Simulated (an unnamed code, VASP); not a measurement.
# One calculation of Zr2GeMo3, two programs

```xyz
6
Lattice="3.3982 0.0000 0.0000 0.0000 3.3982 0.0000 0.0000 0.0000 9.2197" Properties=species:S:1:pos:R:3 pbc="T T T"
Zr    1.6991    1.6991    2.9851
Zr    1.6991    1.6991    6.2346
Ge    1.6991    1.6991    0.0000
Mo    0.0000    0.0000    7.9771
Mo    0.0000    0.0000    1.2426
Mo    0.0000    0.0000    4.6098
```

Alike in both runs: functional PBE; k mesh 12 × 12 × 4; occupations gaussian, width 0.1 eV; no spin polarisation.

The unnamed code relaxed the structure, and its values are those at the end. VASP's run is a single point on that final structure, the one shown.

|  | VASP | unnamed code |
| --- | --- | --- |
| version | VASP 6.6.1 | unnamed code |
| potentials or method | VASP PAW PBE potentials, release 64 (Zr_sv, Ge_d, Mo_sv) | scalar-relativistic, plane waves, PAW |
| plane-wave cutoff (eV) | 620 | 420 |
| valence electrons in the cell | 80 | 80 |

VASP gave:

```
gap on the k mesh at the Fermi level (eV) : none
pressure (GPa)                            : 0.2
rms of the force components (eV/Å)        : 0.012
```

Problem. Estimate the unnamed code's values.

Solution. gap on the k mesh at the Fermi level (eV): none; pressure (GPa): 0.0; rms of the force components (eV/Å): 0.004.

A gap of «none» marks a metal or a gap that the smearing closes.

How long it took:

- unnamed code: 210 s of wall time on 1 thread of an Arm Neoverse N1, started by `dft run input.yaml --threads 1 --pin off --max-ram 2560MiB --backend cpu --events-out ev --progress --plain --runs-dir out`.

Each time is that of a single run on a shared host, so it is rough. The unnamed code's time covers its whole relaxation, of 4 steps. The unnamed code was a development build.
